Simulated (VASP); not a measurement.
# Re in VASP: relaxation of the atoms with LDA

Aim: the relaxation of the atoms of Re with LDA.

Program: VASP 6.6.1. These are calculated values, not measurements. Logs are shortened: lines on timing, memory, paths and dates and some standing lists are left out, and cuts for length are marked.

### Step 1. The cell of the first run

The cell holds a slab with vacuum, 3 atoms: a = 2.730 Å, b = 2.730 Å, c = 17.861 Å, α = 90.00°, β = 90.00°, γ = 90.00°.

### Step 2. Relaxation of the atoms, LDA

INCAR reads:

```
SYSTEM = Re
PREC = Accurate ; ENCUT = 450
EDIFF = 1E-7 ; ISMEAR = 0
SIGMA = 0.1 ; LREAL = .FALSE.
LASPH = .TRUE. ; NELM = 120
ALGO = Normal ; ISIF = 2
LWAVE = .FALSE. ; LCHARG = .FALSE.
LDIPOL = .TRUE. ; IDIPOL = 3
DIPOL = 0.5 0.5 0.500 ; IBRION = 2
NSW = 70 ; EDIFFG = -0.03
GGA_COMPAT = .FALSE. ; NELMIN = 4
NELMDL = -8
```

KPOINTS reads:

```
regular mesh
0
G
  11 11 1
  0 0 0
```

POSCAR reads:

```
Re
1.0
    2.7298127531      0.0000000000      0.0000000000
    0.0000000000      2.7298127531      0.0000000000
    0.0000000000      0.0000000000     17.8605382181
Re
3
Selective dynamics
Direct
    0.5000000000      0.5000000000      0.3919254792  F F F
    0.0000000000      0.0000000000      0.5000000000  T T T
    0.5000000000      0.5000000000      0.6080745208  T T T
```

Potentials or basis: VASP PAW LDA potentials, release 64 (Re_sv_GW).

The run is started by

```console
$ cat potpaw_LDA.64/Re_sv_GW/POTCAR > POTCAR
$ mpirun -np 1 vasp_std > vasp.out
```

OUTCAR:

```text
SYSTEM = Re
   PREC = Accurate
   ENCUT = 450
   EDIFF = 1E-7
   ISMEAR = 0
   LREAL = .FALSE.
   LASPH = .TRUE.
   NELM = 120
   ISIF = 2
   IBRION = 2
   NSW = 70
   EDIFFG = -0.03
   NELMIN = 4
   NELMDL = -8

 ion  position               nearest neighbor table
   1  0.500  0.500  0.392-   2 2.73   2 2.73   2 2.73   2 2.73
   2  0.000  0.000  0.500-   1 2.73   3 2.73   1 2.73   3 2.73   1 2.73   3 2.73   1 2.73   3 2.73

   3  0.500  0.500  0.608-   2 2.73   2 2.73   2 2.73   2 2.73

  LATTYP: Found a simple tetragonal cell.
 ALAT       =     2.7298127531
 C/A-ratio  =     6.5427704511

  Lattice vectors:

 A1 = (   2.7298127531,   0.0000000000,   0.0000000000)
 A2 = (   0.0000000000,   2.7298127531,   0.0000000000)
 A3 = (   0.0000000000,   0.0000000000,  17.8605382181)

Analysis of symmetry for initial positions (statically):
=====================================================================
 Subroutine PRICEL returns:
 Original cell was already a primitive cell.

 Routine SETGRP: Setting up the symmetry group for a
 simple tetragonal supercell.

 Subroutine GETGRP returns: Found 16 space group operations
 (whereof 16 operations were pure point group operations)
 out of a pool of 16 trial point group operations.

The static configuration has the point symmetry D_4h.

Analysis of symmetry for dynamics (positions and initial velocities):
=====================================================================
 Subroutine PRICEL returns:
 Original cell was already a primitive cell.

 Routine SETGRP: Setting up the symmetry group for a
 simple tetragonal supercell.

 Subroutine GETGRP returns: Found 16 space group operations
 (whereof 16 operations were pure point group operations)
 out of a pool of 16 trial point group operations.

The dynamic configuration has the point symmetry D_4h.

Analysis of constrained symmetry for selective dynamics:
=====================================================================
 Subroutine PRICEL returns:
 Original cell was already a primitive cell.

 Routine SETGRP: Setting up the symmetry group for a
 simple tetragonal supercell.

 Subroutine GETGRP returns: Found  8 space group operations
 (whereof  8 operations were pure point group operations)
 out of a pool of 16 trial point group operations.

The constrained configuration has the point symmetry C_4v.

 Subroutine INISYM returns: Found  8 space group operations
 (whereof  8 operations are pure point group operations),
 and found     1 'primitive' translations

----------------------------------------------------------------------------------------

                                     Primitive cell

  volume of cell :     133.0945

  direct lattice vectors                    reciprocal lattice vectors
     2.729812753  0.000000000  0.000000000     0.366325492  0.000000000  0.000000000
     0.000000000  2.729812753  0.000000000     0.000000000  0.366325492  0.000000000
     0.000000000  0.000000000 17.860538218     0.000000000  0.000000000  0.055989354

  length of vectors
     2.729812753  2.729812753 17.860538218     0.366325492  0.366325492  0.055989354

  position of ions in fractional coordinates (direct lattice)
     0.500000000  0.500000000  0.391925479
     0.000000000  0.000000000  0.500000000
     0.500000000  0.500000000  0.608074521

  ion indices of the primitive-cell ions
   primitive index   ion index
                 1           1
                 2           2
                 3           3

----------------------------------------------------------------------------------------

 KPOINTS: regular mesh

Automatic generation of k-mesh.
 Grid dimensions read from file:
 generate k-points for:   11   11    1

 Generating k-lattice:

  Cartesian coordinates                     Fractional coordinates (reciprocal lattice)
     0.033302317  0.000000000  0.000000000     0.090909091  0.000000000  0.000000000
     0.000000000  0.033302317  0.000000000     0.000000000  0.090909091  0.000000000
     0.000000000  0.000000000  0.055989354     0.000000000  0.000000000  1.000000000

  Length of vectors
     0.033302317  0.033302317  0.055989354

  Shift w.r.t. Gamma in fractional coordinates (k-lattice)
     0.000000000  0.000000000  0.000000000

 Subroutine IBZKPT returns following result:
 ===========================================

 Found     21 irreducible k-points:

 Following reciprocal coordinates:
            Coordinates               Weight
  0.000000  0.000000  0.000000      1.000000
  0.090909  0.000000  0.000000      4.000000
  0.181818  0.000000  0.000000      4.000000
  0.272727  0.000000  0.000000      4.000000
  0.363636  0.000000  0.000000      4.000000
  0.454545  0.000000  0.000000      4.000000
[... 13 lines left out ...]
  0.454545  0.363636  0.000000      8.000000
  0.454545  0.454545  0.000000      4.000000
   k-points           NKPTS =     21   k-points in BZ     NKDIM =     21   number of bands    NBANDS=     27
   number of dos      NEDOS =    301   number of ions     NIONS =      3
   total plane-waves  NPLWV =  50400
   dimension x,y,z NGX =    20 NGY =   20 NGZ =  126
   dimension x,y,z NGXF=    40 NGYF=   40 NGZF=  252
   ions per type =               3
   NGX,Y,Z   is equivalent  to a cutoff of  12.18, 12.18, 11.73 a.u.
   NGXF,Y,Z  is equivalent  to a cutoff of  24.36, 24.36, 23.46 a.u.
 SYSTEM =  Re
   PREC   = accura    normal or accurate (medium, high low for compatibility)
   ISTART =      0    job   : 0-new  1-cont  2-samecut
   ICHARG =      2    charge: 1-file 2-atom 10-const
   ISPIN  =      1    spin polarized calculation?
   LNONCOLLINEAR =      F non collinear calculations
   LSORBIT =      F    spin-orbit coupling
   LASPH  =      T    aspherical Exc in radial PAW
   ENCUT  =  450.0 eV  33.07 Ry    5.75 a.u.   4.72  4.72 30.89*2*pi/ulx,y,z
   NELM   =    120;   NELMIN=  4; NELMDL= -8     # of ELM steps
   EDIFF  = 0.1E-06   stopping-criterion for ELM
   LREAL  =      F    real-space projection
   EDIFFG = -.3E-01   stopping-criterion for IOM
   NSW    =     70    number of steps for IOM
   IBRION =      2    ionic relax: 0-MD 1-quasi-New 2-CG
   NFREE  =      1    steps in history (QN), initial steepest desc. (CG)
   ISIF   =      2    stress and relaxation
   ISYM   =      2    0-nonsym 1-usesym 2-fastsym
   POTIM  = 0.5000    time-step for ionic-motion
   TEBEG  =    0.0;   TEEND  =   0.0 temperature during run
   PSTRESS=    0.0 pullay stress
   NELECT =      45.0000    total number of electrons
   NUPDOWN=      -1.0000    fix difference up-down
   EMIN   =  10.00;   EMAX   =-10.00  energy-range for DOS
   EFERMI =   0.00;   METHOD = LEGACY
   ISMEAR =     0;   SIGMA  =   0.10  broadening in eV -4-tet -1-fermi 0-gaus
   EFERMI_NEDOS =   21; number of points for ismear=-14 and -15
   IALGO  =     38    algorithm
   IMIX   =      4    mixing-type and parameters
     AMIX     =   0.40;   BMIX     =  1.00
     AMIX_MAG =   1.60;   BMIX_MAG =  1.00
  volume/ion in A,a.u.               =      44.36       299.39
  Fermi-wavevector in a.u.,A,eV,Ry     =   1.140492  2.155217 17.697398  1.300722
  Thomas-Fermi vector in A             =   2.277194
   LORBIT       =      0    0 simple, 1 ext, 2 COOP (PROOUT), +10 PAW based schemes
   GGA     = CA    functional components
   LHFCALC =     F    Hartree Fock is set to
   AEXX    =    0.0000 exact exchange contribution
   IVDW    =     0    specifies the selected vdW correction
   LEPSILON=     F    determine dielectric tensor
   LRPA    =     F    only Hartree local field effects (RPA)
 conjugate gradient relaxation of ions
 non-spin polarized calculation
 Gauss-broadening in eV      SIGMA  =   0.10
  energy-cutoff  :      450.00
  volume of cell :      133.09
 maximum number of plane-waves:      2917
 NGX is ok and might be reduce to    20

--------------------------------------- Ionic step        1  -------------------------------------------

 number of electron      44.9999993 magnetization

 Free energy of the ion-electron system (eV)
  ---------------------------------------------------
  ext. energy  EPLUGINS =         0.00000000
  ---------------------------------------------------
  free energy    TOTEN  =       -41.99244006 eV

  energy without entropy =      -41.97304650  energy(sigma->0) =      -41.98274328

------------------------ aborting loop because EDIFF is reached ----------------------------------------

  FORCE on cell =-STRESS in cart. coord.  units (eV):
  Direction    XX          YY          ZZ          XY          YZ          ZX
  --------------------------------------------------------------------------------------
  -------------------------------------------------------------------------------------
  Total       -7.7278281     -7.7278281     -5.5356695      0.0000000      0.0000000      0.0000000
  in kB      -93.0267345    -93.0267345    -66.6377730      0.0000000      0.0000000      0.0000000
  external PRESSURE =     -84.2304140 kB  Pullay stress =       0.0000000 kB
[... 61 lines left out ...]
--------------------------------------- Ionic step        3  -------------------------------------------

 number of electron      44.9999990 magnetization

------------------------ aborting loop because EDIFF is reached ----------------------------------------

 vacuum level on the upper side and lower side of the slab       (xc-potential included)        -0.227         0.052

  FORCE on cell =-STRESS in cart. coord.  units (eV):
  Direction    XX          YY          ZZ          XY          YZ          ZX
  --------------------------------------------------------------------------------------
  -------------------------------------------------------------------------------------
  Total       -5.9028501     -5.9028501     -2.2505577      0.0000000      0.0000000     -0.0000000
  in kB      -71.0578521    -71.0578521    -27.0919637      0.0000000      0.0000000     -0.0000000
  external PRESSURE =     -56.4025559 kB  Pullay stress =       0.0000000 kB

 VOLUME and BASIS-vectors are now :
 -----------------------------------------------------------------------------
  energy-cutoff  :      450.00
  volume of cell :      133.09
      direct lattice vectors                 reciprocal lattice vectors
     2.729812753  0.000000000  0.000000000     0.366325492  0.000000000  0.000000000
     0.000000000  2.729812753  0.000000000     0.000000000  0.366325492  0.000000000
     0.000000000  0.000000000 17.860538218     0.000000000  0.000000000  0.055989354
[... 120 lines left out ...]
  FREE ENERGIE OF THE ION-ELECTRON SYSTEM (eV)
  ---------------------------------------------------
  free  energy   TOTEN  =       -42.1191322932 eV

  energy  without entropy=      -42.1060514675  energy(sigma->0) =      -42.11259188

 dipolmoment           0.000000      0.000000     -0.000026 electrons x Angstroem

--------------------------------------- Ionic step        7  -------------------------------------------

 number of electron      44.9999987 magnetization

 dipolmoment           0.000000      0.000000      0.000078 electrons x Angstroem

 Free energy of the ion-electron system (eV)
  ---------------------------------------------------
  ext. energy  EPLUGINS =         0.00000000
  ---------------------------------------------------
  free energy    TOTEN  =       -42.11918749 eV

  energy without entropy =      -42.10624669  energy(sigma->0) =      -42.11271709

 E-fermi :   1.0127     XC(G=0):  -5.9540

 val. band max:        0.9901423418   @ k =   0.4545   0.3636   0.0000
 cond. band min:       1.1269381831   @ k =   0.1818   0.0000   0.0000
 fundamental gap:      0.1367958412
 Fermi energy:         1.0127023962

 k-point     1 :       0.0000    0.0000    0.0000
  band No.  band energies     occupation
      1     -78.7773      2.00000
      2     -78.4968      2.00000
      3     -78.4710      2.00000
      4     -41.3528      2.00000
      5     -40.6553      2.00000
      6     -40.6545      2.00000
[... 619 lines left out ...]
     26       5.1667      0.00000
     27       5.4025      0.00000

------------------------ aborting loop because EDIFF is reached ----------------------------------------

 vacuum level on the upper side and lower side of the slab       (xc-potential included)        -0.081        -0.026

  FORCE on cell =-STRESS in cart. coord.  units (eV):
  Direction    XX          YY          ZZ          XY          YZ          ZX
  --------------------------------------------------------------------------------------
  -------------------------------------------------------------------------------------
  Total       -5.0557910     -5.0557910     -0.5222507      0.0000000      0.0000000      0.0000000
  in kB      -60.8610490    -60.8610490     -6.2867954      0.0000000      0.0000000      0.0000000
  external PRESSURE =     -42.6696312 kB  Pullay stress =       0.0000000 kB

 VOLUME and BASIS-vectors are now :
 -----------------------------------------------------------------------------
  energy-cutoff  :      450.00
  volume of cell :      133.09
      direct lattice vectors                 reciprocal lattice vectors
     2.729812753  0.000000000  0.000000000     0.366325492  0.000000000  0.000000000
     0.000000000  2.729812753  0.000000000     0.000000000  0.366325492  0.000000000
     0.000000000  0.000000000 17.860538218     0.000000000  0.000000000  0.055989354
[... 9 lines left out ...]
  FREE ENERGIE OF THE ION-ELECTRON SYSTEM (eV)
  ---------------------------------------------------
  free  energy   TOTEN  =       -42.1191874893 eV

  energy  without entropy=      -42.1062466919  energy(sigma->0) =      -42.11271709

 reached required accuracy - stopping structural energy minimisation

 vacuum level on the upper side and lower side of the slab         6.093         6.146
```

It took 11 min on 1 thread of Intel Xeon Platinum 8175M at 2.50GHz (Skylake/Cascade Lake), shared host; peak memory 0.21 GiB.

Results:

* Free energy: -42.1192 eV
* Energy gained by relaxing: 42.2 meV/atom
* Ionic steps: 7
* Band gap on the k mesh: zero (an odd number of electrons rules out a gap without spin polarisation)

Step by step:
| step | energy change (eV) | largest force on free atoms (eV/Å) | pressure (GPa) |
| --- | --- | --- | --- |
| 1 | 0.0000 | 1.2832 | -8.42 |
| 2 | -0.0634 | 0.7261 | -7.08 |
| 3 | -0.0857 | 0.8201 | -5.64 |
| 4 | -0.1165 | 0.4304 | -5.07 |
| 5 | -0.1267 | 0.0492 | -4.43 |
| 6 | -0.1267 | 0.0503 | -4.41 |
| 7 | -0.1267 | 0.0199 | -4.27 |

Final structure:
```xyz
3
Lattice="2.7298 0.0000 0.0000 0.0000 2.7298 0.0000 0.0000 0.0000 17.8605" Properties=species:S:1:pos:R:3 pbc="T T T"
Re    1.3649    1.3649    7.0000
Re    0.0000    0.0000    8.8381
Re    1.3649    1.3649   10.6765
```

Caveat: spin-orbit coupling is left out, which moves the levels of the heavy elements.

The gap in the log of VASP goes by the Fermi energy; the results here count the filled bands.